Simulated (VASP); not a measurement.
# SiO2 (P4_2/mnm) in VASP: a series of runs

Runs on SiO2. Level: PBE. Tasks: electric field gradients.

Everything below comes from runs of VASP 6.6.1. Logs are shortened: lines on timing, memory, paths and dates and some standing lists are left out, and cuts for length are marked.

## Step 1: The cell of the first run

The structure is tetragonal, space group P4_2/mnm (No. 136). The conventional cell has a = 4.180 Å, b = 4.180 Å, c = 2.668 Å, α = 90.00°, β = 90.00°, γ = 90.00°. Within 2.3 Å of Si (site symmetry mmm) lie 6 O at 1.76 to 1.81 Å. Within 2.3 Å of O (site symmetry m2m) lie 3 Si at 1.76 to 1.81 Å and 1 O at 2.29 Å.

## Step 2: Electric field gradients, PBE

Contents of INCAR:

```
PREC = Accurate
ENCUT = 520
EDIFF = 1E-8
ISMEAR = -1
SIGMA = 0.03
LREAL = F
LASPH = T
NELM = 120
ALGO = Normal
ISIF = 2
LWAVE = F
LCHARG = F
GGA = PE
LEFG = T
NBANDS = 25
GGA_COMPAT = F
```

Contents of KPOINTS:

```
regular mesh
0
Gamma
  5 5 8
```

Contents of POSCAR:

```
SiO2
1.0
    4.1801000000      0.0000000000      0.0000000000
    0.0000000000      4.1801000000      0.0000000000
    0.0000000000      0.0000000000      2.6678000000
Si O
2 4
Direct
    0.0000000000      0.0000000000      0.0000000000
    0.5000000000      0.5000000000      0.5000000000
    0.3067000000      0.3067000000      0.0000000000
    0.1933000000      0.8067000000      0.5000000000
    0.6933000000      0.6933000000      0.0000000000
    0.8067000000      0.1933000000      0.5000000000
```

Potentials or basis: VASP PAW PBE potentials, release 64 (Si, O).

Launch:

```console
cat potpaw_PBE.64/Si/POTCAR potpaw_PBE.64/O/POTCAR > POTCAR
mpirun -np 1 vasp_std > vasp.out
```

OUTCAR:

```text
PREC = Accurate
   ENCUT = 520
   EDIFF = 1E-8
   ISMEAR = -1
   LREAL = F
   LASPH = T
   NELM = 120
   ISIF = 2
   GGA = PE

 ion  position               nearest neighbor table
   1  0.000  0.000  0.000-   4 1.76   6 1.76   4 1.76   6 1.76   5 1.81   3 1.81
   2  0.500  0.500  0.500-   3 1.76   5 1.76   3 1.76   5 1.76   4 1.81   6 1.81
   3  0.307  0.307  0.000-   2 1.76   2 1.76   1 1.81
   4  0.193  0.807  0.500-   1 1.76   1 1.76   2 1.81
   5  0.693  0.693  0.000-   2 1.76   2 1.76   1 1.81
   6  0.807  0.193  0.500-   1 1.76   1 1.76   2 1.81

  LATTYP: Found a simple tetragonal cell.
 ALAT       =     4.1801000000
 C/A-ratio  =     0.6382143968

  Lattice vectors:

 A1 = (   4.1801000000,   0.0000000000,   0.0000000000)
 A2 = (   0.0000000000,   4.1801000000,   0.0000000000)
 A3 = (   0.0000000000,   0.0000000000,   2.6678000000)

Analysis of symmetry for initial positions (statically):
=====================================================================
 Subroutine PRICEL returns:
 Original cell was already a primitive cell.

 Routine SETGRP: Setting up the symmetry group for a
 simple tetragonal supercell.

 Subroutine GETGRP returns: Found 16 space group operations
 (whereof  8 operations were pure point group operations)
 out of a pool of 16 trial point group operations.

The static configuration has the point symmetry D_2h.
 The point group associated with its full space group is D_4h.

Analysis of symmetry for dynamics (positions and initial velocities):
=====================================================================
 Subroutine PRICEL returns:
 Original cell was already a primitive cell.

 Routine SETGRP: Setting up the symmetry group for a
 simple tetragonal supercell.

 Subroutine GETGRP returns: Found 16 space group operations
 (whereof  8 operations were pure point group operations)
 out of a pool of 16 trial point group operations.

The dynamic configuration has the point symmetry D_2h.
 The point group associated with its full space group is D_4h.

 Subroutine INISYM returns: Found 16 space group operations
 (whereof  8 operations are pure point group operations),
 and found     1 'primitive' translations

----------------------------------------------------------------------------------------

                                     Primitive cell

  volume of cell :      46.6151

  direct lattice vectors                    reciprocal lattice vectors
     4.180100000  0.000000000  0.000000000     0.239228727  0.000000000  0.000000000
     0.000000000  4.180100000  0.000000000     0.000000000  0.239228727  0.000000000
     0.000000000  0.000000000  2.667800000     0.000000000  0.000000000  0.374840693

  length of vectors
     4.180100000  4.180100000  2.667800000     0.239228727  0.239228727  0.374840693

  position of ions in fractional coordinates (direct lattice)
     0.000000000  0.000000000  0.000000000
     0.500000000  0.500000000  0.500000000
     0.306700000  0.306700000  0.000000000
     0.193300000  0.806700000  0.500000000
     0.693300000  0.693300000  0.000000000
     0.806700000  0.193300000  0.500000000

  ion indices of the primitive-cell ions
   primitive index   ion index
                 1           1
                 2           2
                 3           3
                 4           4
                 5           5
                 6           6

----------------------------------------------------------------------------------------

 KPOINTS: regular mesh

Automatic generation of k-mesh.
 Grid dimensions read from file:
 generate k-points for:    5    5    8

 Generating k-lattice:

  Cartesian coordinates                     Fractional coordinates (reciprocal lattice)
     0.047845745  0.000000000  0.000000000     0.200000000  0.000000000  0.000000000
     0.000000000  0.047845745  0.000000000     0.000000000  0.200000000  0.000000000
     0.000000000  0.000000000  0.046855087     0.000000000  0.000000000  0.125000000

  Length of vectors
     0.047845745  0.047845745  0.046855087

  Shift w.r.t. Gamma in fractional coordinates (k-lattice)
     0.000000000  0.000000000  0.000000000

 Subroutine IBZKPT returns following result:
 ===========================================

 Found     30 irreducible k-points:

 Following reciprocal coordinates:
            Coordinates               Weight
  0.000000  0.000000  0.000000      1.000000
  0.200000  0.000000  0.000000      4.000000
  0.400000  0.000000  0.000000      4.000000
  0.200000  0.200000  0.000000      4.000000
  0.400000  0.200000  0.000000      8.000000
  0.400000  0.400000  0.000000      4.000000
[... 16 lines left out ...]
  0.400000  0.200000  0.375000     16.000000
  0.400000  0.400000  0.375000      8.000000
 [... further k-points ...]
   k-points           NKPTS =     30   k-points in BZ     NKDIM =     30   number of bands    NBANDS=     25
   number of dos      NEDOS =    301   number of ions     NIONS =      6
   total plane-waves  NPLWV =  20480
   dimension x,y,z NGX =    32 NGY =   32 NGZ =   20
   dimension x,y,z NGXF=    64 NGYF=   64 NGZF=   40
   ions per type =               2   4
   NGX,Y,Z   is equivalent  to a cutoff of  12.73, 12.73, 12.46 a.u.
   NGXF,Y,Z  is equivalent  to a cutoff of  25.45, 25.45, 24.93 a.u.
 SYSTEM =  unknown system
   PREC   = accura    normal or accurate (medium, high low for compatibility)
   ISTART =      0    job   : 0-new  1-cont  2-samecut
   ICHARG =      2    charge: 1-file 2-atom 10-const
   ISPIN  =      1    spin polarized calculation?
   LNONCOLLINEAR =      F non collinear calculations
   LSORBIT =      F    spin-orbit coupling
   LASPH  =      T    aspherical Exc in radial PAW
   ENCUT  =  520.0 eV  38.22 Ry    6.18 a.u.   7.77  7.77  4.96*2*pi/ulx,y,z
   NELM   =    120;   NELMIN=  2; NELMDL= -5     # of ELM steps
   EDIFF  = 0.1E-07   stopping-criterion for ELM
   LREAL  =      F    real-space projection
   EDIFFG = 0.1E-06   stopping-criterion for IOM
   NSW    =      0    number of steps for IOM
   IBRION =     -1    ionic relax: 0-MD 1-quasi-New 2-CG
   NFREE  =      0    steps in history (QN), initial steepest desc. (CG)
   ISIF   =      2    stress and relaxation
   ISYM   =      2    0-nonsym 1-usesym 2-fastsym
   POTIM  = 0.5000    time-step for ionic-motion
   TEBEG  =    0.0;   TEEND  =   0.0 temperature during run
   PSTRESS=    0.0 pullay stress
   NELECT =      32.0000    total number of electrons
   NUPDOWN=      -1.0000    fix difference up-down
   EMIN   =  10.00;   EMAX   =-10.00  energy-range for DOS
   EFERMI =   0.00;   METHOD = LEGACY
   ISMEAR =    -1;   SIGMA  =   0.03  broadening in eV -4-tet -1-fermi 0-gaus
   EFERMI_NEDOS =   21; number of points for ismear=-14 and -15
   IALGO  =     38    algorithm
   IMIX   =      4    mixing-type and parameters
     AMIX     =   0.40;   BMIX     =  1.00
     AMIX_MAG =   1.60;   BMIX_MAG =  1.00
  volume/ion in A,a.u.               =       7.77        52.43
  Fermi-wavevector in a.u.,A,eV,Ry     =   1.444162  2.729071 28.376369  2.085604
  Thomas-Fermi vector in A             =   2.562488
   LORBIT       =      0    0 simple, 1 ext, 2 COOP (PROOUT), +10 PAW based schemes
   GGA     = PE    functional components
   LHFCALC =     F    Hartree Fock is set to
   AEXX    =    0.0000 exact exchange contribution
   IVDW    =     0    specifies the selected vdW correction
   LEPSILON=     F    determine dielectric tensor
   LRPA    =     F    only Hartree local field effects (RPA)
 non-spin polarized calculation
  energy-cutoff  :      520.00
  volume of cell :       46.62
 maximum number of plane-waves:      1282
 NGX is ok and might be reduce to    32

 number of electron      31.9999977 magnetization

 Free energy of the ion-electron system (eV)
  ---------------------------------------------------
  ext. energy  EPLUGINS =         0.00000000
  ---------------------------------------------------
  free energy    TOTEN  =       -46.25882106 eV

  energy without entropy =      -46.25882106  energy(sigma->0) =      -46.25882106

 E-fermi :   8.8015     XC(G=0): -12.2639

 val. band max:        8.2190355751   @ k =   0.0000   0.0000   0.0000
 cond. band min:      13.8330600394   @ k =   0.0000   0.0000   0.0000
 fundamental gap:      5.6140244643
 Fermi energy:         8.8015004934

 k-point     1 :       0.0000    0.0000    0.0000
  band No.  band energies     occupation
      1     -14.3533      2.00000
      2     -10.7098      2.00000
      3     -10.7098      2.00000
      4     -10.5191      2.00000
      5      -2.6119      2.00000
      6       1.8064      2.00000
[... 17 lines left out ...]
     24      22.4496      0.00000
     25      24.0636      0.00000

 k-point     2 :       0.2000    0.0000    0.0000
  band No.  band energies     occupation
      1     -14.1450      2.00000
      2     -11.5635      2.00000
      3     -10.6064      2.00000
      4     -10.0967      2.00000
      5      -2.3383      2.00000
      6       0.8289      2.00000
[... 17 lines left out ...]
     24      21.7817      0.00000
     25      23.7568      0.00000

 k-point     3 :       0.4000    0.0000    0.0000
  band No.  band energies     occupation
      1     -13.5437      2.00000
      2     -12.6284      2.00000
      3     -10.3457      2.00000
      4     -10.0869      2.00000
      5      -1.5985      2.00000
      6      -0.5009      2.00000
[... 552 lines left out ...]
 k-point    23 :       0.4000    0.2000    0.3750
  band No.  band energies     occupation
      1     -11.9679      2.00000
      2     -11.4755      2.00000
      3     -10.1583      2.00000
      4     -10.1126      2.00000
      5      -1.6875      2.00000
      6      -1.1543      2.00000
[... 17 lines left out ...]
     24      22.1099      0.00000
     25      22.6852      0.00000

 k-point    24 :       0.4000    0.4000    0.3750
  band No.  band energies     occupation
      1     -11.7130      2.00000
      2     -11.5006      2.00000
      3     -10.2639      2.00000
      4     -10.2231      2.00000
      5      -2.0246      2.00000
      6      -1.8291      2.00000
[... 17 lines left out ...]
     24      22.6458      0.00000
     25      23.0387      0.00000

 [... further k-points ...]

------------------------ aborting loop because EDIFF is reached ----------------------------------------

  FORCE on cell =-STRESS in cart. coord.  units (eV):
  Direction    XX          YY          ZZ          XY          YZ          ZX
  --------------------------------------------------------------------------------------
  -------------------------------------------------------------------------------------
  Total        3.0803788      3.0803788      3.4587322     -0.0000000      0.0000000      0.0000000
  in kB      105.8737024    105.8737024    118.8778397     -0.0000000      0.0000000      0.0000000
  external PRESSURE =     110.2084148 kB  Pullay stress =       0.0000000 kB

 VOLUME and BASIS-vectors are now :
 -----------------------------------------------------------------------------
  energy-cutoff  :      520.00
  volume of cell :       46.62
      direct lattice vectors                 reciprocal lattice vectors
     4.180100000  0.000000000  0.000000000     0.239228727  0.000000000  0.000000000
     0.000000000  4.180100000  0.000000000     0.000000000  0.239228727  0.000000000
     0.000000000  0.000000000  2.667800000     0.000000000  0.000000000  0.374840693

 POSITION                                       TOTAL-FORCE (eV/Angst)
 -----------------------------------------------------------------------------------
      0.00000      0.00000      0.00000        -0.000000      0.000000      0.000000
      2.09005      2.09005      1.33390        -0.000000      0.000000      0.000000
      1.28204      1.28204      0.00000        -0.172763     -0.172763      0.000000
      0.80801      3.37209      1.33390         0.172763     -0.172763      0.000000
      2.89806      2.89806      0.00000         0.172763      0.172763     -0.000000
      3.37209      0.80801      1.33390        -0.172763      0.172763     -0.000000
 -----------------------------------------------------------------------------------
    total drift:                                0.000000      0.000000      0.000000

  FREE ENERGIE OF THE ION-ELECTRON SYSTEM (eV)
  ---------------------------------------------------
  free  energy   TOTEN  =       -46.2588210567 eV

  energy  without entropy=      -46.2588210567  energy(sigma->0) =      -46.25882106

 Electric field gradients (V/A^2)
---------------------------------------------------------------------
 ion       V_xx      V_yy      V_zz      V_xy      V_xz      V_yz
---------------------------------------------------------------------
   1       9.274     9.274   -18.549    13.427     0.000    -0.000
   2       9.274     9.274   -18.549   -13.427     0.000    -0.000
   3     -23.818   -23.818    47.636    85.868    -0.000    -0.000
   4     -23.818   -23.818    47.636   -85.868     0.000     0.000
   5     -23.818   -23.818    47.636    85.868    -0.000    -0.000
   6     -23.818   -23.818    47.636   -85.868     0.000     0.000
---------------------------------------------------------------------

 Electric field gradients after diagonalization (V/A^2)
 (convention: |V_zz| > |V_xx| > |V_yy|)
----------------------------------------------------------------------
 ion       V_xx      V_yy      V_zz     asymmetry (V_yy - V_xx)/ V_zz
----------------------------------------------------------------------
   1     -18.549    -4.152    22.701       0.634
   2     -18.549    -4.152    22.701       0.634
   3      62.050    47.636  -109.686       0.131
   4      62.050    47.636  -109.686       0.131
   5      62.050    47.636  -109.686       0.131
   6      62.050    47.636  -109.686       0.131
----------------------------------------------------------------------

           NMR quadrupolar parameters

 Cq : quadrupolar parameter    Cq=e*Q*V_zz/h
 eta: asymmetry parameters     (V_yy - V_xx)/ V_zz
 Q  : nuclear electric quadrupole moment in mb (millibarn)
----------------------------------------------------------------------
 ion       Cq(MHz)       eta       Q (mb)
----------------------------------------------------------------------
   1       0.055       0.634       1.000
   2       0.055       0.634       1.000
   3      -0.265       0.131       1.000
   4      -0.265       0.131       1.000
   5      -0.265       0.131       1.000
   6      -0.265       0.131       1.000
----------------------------------------------------------------------
```

It took 27 s on 1 thread of Intel Xeon (Emerald Rapids), shared host; peak memory 0.16 GiB.

Results:

| Item | Value |
| --- | --- |
| Free energy | -46.2588 eV |
| Pressure | 11.0 GPa |
| Largest force | 0.244 eV/Å |
| Band gap on the k mesh | 5.61 eV |
| Largest electric field gradient by atom | Si +22.7; O -109.7 V/Å² |

Forces on the atoms (eV/Å):
```
Si   0.000  0.000  0.000
Si   0.000  0.000  0.000
O   -0.173 -0.173  0.000
O    0.173 -0.173  0.000
O    0.173  0.173  0.000
O   -0.173  0.173  0.000
```

Stress tensor (GPa, compression positive):
```
10.59  0.00  0.00
 0.00 10.59  0.00
 0.00  0.00 11.89
```

Levels at points of the mesh, in eV from the valence-band top:
| k point | band 12 | band 13 | band 14 | band 15 | band 16 | band 17 | band 18 | band 19 | band 20 | band 21 |
| --- | --- | --- | --- | --- | --- | --- | --- | --- | --- | --- |
| (0.00, 0.00, 0.00) | -3.14 | -2.55 | -0.87 | -0.87 | 0.00 | 5.61 | 6.69 | 8.52 | 8.52 | 11.19 |
| (0.00, 0.00, 0.50) | -4.59 | -3.05 | -3.05 | -2.68 | -2.68 | 9.11 | 9.11 | 12.66 | 12.66 | 12.68 |

Electric field gradients, principal values (V/Å²):
```tsv
atom	least	middle	greatest (by size)
1 Si	-4.152	-18.549	22.701
2 Si	-4.152	-18.549	22.701
3 O	47.636	62.050	-109.686
4 O	47.636	62.050	-109.686
5 O	47.636	62.050	-109.686
6 O	47.636	62.050	-109.686
```

Caveat: the cell stands under pressure; without QUAD_EFG the Cq values of the log hold for a quadrupole moment of 1 mb, not for the nuclei. Expect the measured gap to be larger: semilocal functionals such as PBE lack the derivative discontinuity.

## Step 3: Electric field gradients, PBE

Contents of INCAR:

```
SYSTEM = SiO2
PREC = Accurate ; ENCUT = 520
EDIFF = 1E-8 ; ISMEAR = -1
SIGMA = 0.03 ; LREAL = .False.
LASPH = .True. ; NELM = 120
ALGO = Normal ; ISIF = 2
LWAVE = .False. ; LCHARG = .False.
GGA = PE ; LEFG = .True.
NBANDS = 25 ; GGA_COMPAT = .False.
```

Contents of KPOINTS:

```
regular mesh
0
Gamma
  5 5 8
  0 0 0
```

POSCAR is that of step 2.

Potentials or basis: VASP PAW PBE potentials, release 64 (Si, O).

Launch:

```console
cat potpaw_PBE.64/Si/POTCAR potpaw_PBE.64/O/POTCAR > POTCAR
mpirun -np 1 vasp_std > vasp.out
```

OUTCAR:

```text
SYSTEM = SiO2
   PREC = Accurate
   ENCUT = 520
   EDIFF = 1E-8
   ISMEAR = -1
   LREAL = .False.
   LASPH = .True.
   NELM = 120
   ISIF = 2
   GGA = PE

 ion  position               nearest neighbor table
   1  0.000  0.000  0.000-   4 1.76   6 1.76   4 1.76   6 1.76   5 1.81   3 1.81
   2  0.500  0.500  0.500-   3 1.76   5 1.76   3 1.76   5 1.76   4 1.81   6 1.81
   3  0.307  0.307  0.000-   2 1.76   2 1.76   1 1.81
   4  0.193  0.807  0.500-   1 1.76   1 1.76   2 1.81
   5  0.693  0.693  0.000-   2 1.76   2 1.76   1 1.81
   6  0.807  0.193  0.500-   1 1.76   1 1.76   2 1.81

  LATTYP: Found a simple tetragonal cell.
 ALAT       =     4.1801000000
 C/A-ratio  =     0.6382143968

[... 913 lines left out ...]
   3     -23.818   -23.818    47.636    85.868    -0.000    -0.000
   4     -23.818   -23.818    47.636   -85.868     0.000     0.000
   5     -23.818   -23.818    47.636    85.868    -0.000    -0.000
   6     -23.818   -23.818    47.636   -85.868     0.000     0.000
---------------------------------------------------------------------

 Electric field gradients after diagonalization (V/A^2)
 (convention: |V_zz| > |V_xx| > |V_yy|)
----------------------------------------------------------------------
 ion       V_xx      V_yy      V_zz     asymmetry (V_yy - V_xx)/ V_zz
----------------------------------------------------------------------
   1     -18.549    -4.152    22.701       0.634
   2     -18.549    -4.152    22.701       0.634
   3      62.050    47.636  -109.686       0.131
   4      62.050    47.636  -109.686       0.131
   5      62.050    47.636  -109.686       0.131
   6      62.050    47.636  -109.686       0.131
----------------------------------------------------------------------

           NMR quadrupolar parameters

 Cq : quadrupolar parameter    Cq=e*Q*V_zz/h
 eta: asymmetry parameters     (V_yy - V_xx)/ V_zz
 Q  : nuclear electric quadrupole moment in mb (millibarn)
----------------------------------------------------------------------
 ion       Cq(MHz)       eta       Q (mb)
----------------------------------------------------------------------
   1       0.055       0.634       1.000
   2       0.055       0.634       1.000
   3      -0.265       0.131       1.000
   4      -0.265       0.131       1.000
   5      -0.265       0.131       1.000
   6      -0.265       0.131       1.000
----------------------------------------------------------------------
```

stdout:

```text
POSCAR found type information on POSCAR SiO
 POSCAR found :  2 types and       6 ions
 scaLAPACK will be used
 LDA part: xc-table for (Slater+PW92), standard interpolation
 POSCAR, INCAR and KPOINTS ok, starting setup
 FFT: planning ... GRIDC
 FFT: planning ... GRID_SOFT
 FFT: planning ... GRID
 WAVECAR not read
 entering main loop
ion   1

ion   2

ion   3

ion   4

ion   5

ion   6
```

Wall time 19 s (1 thread of Intel Xeon 8481C, shared host); peak memory 0.16 GiB.

What came out:

* Free energy: -46.2588 eV
* Pressure: 11.0 GPa
* Largest force: 0.244 eV/Å
* Band gap on the k mesh: 5.61 eV
* Largest electric field gradient by atom: Si +22.7; O -109.7 V/Å²

Forces on the atoms (eV/Å):
```
Si   0.000  0.000  0.000
Si   0.000  0.000  0.000
O   -0.173 -0.173  0.000
O    0.173 -0.173  0.000
O    0.173  0.173  0.000
O   -0.173  0.173  0.000
```

Stress tensor (GPa, compression positive):
```
10.59  0.00  0.00
 0.00 10.59  0.00
 0.00  0.00 11.89
```

Electric field gradients, principal values (V/Å²):
```tsv
atom	least	middle	greatest (by size)
1 Si	-4.152	-18.549	22.701
2 Si	-4.152	-18.549	22.701
3 O	47.636	62.050	-109.686
4 O	47.636	62.050	-109.686
5 O	47.636	62.050	-109.686
6 O	47.636	62.050	-109.686
```

Caveat: the cell stands under pressure; without QUAD_EFG the Cq values of the log hold for a quadrupole moment of 1 mb, not for the nuclei.
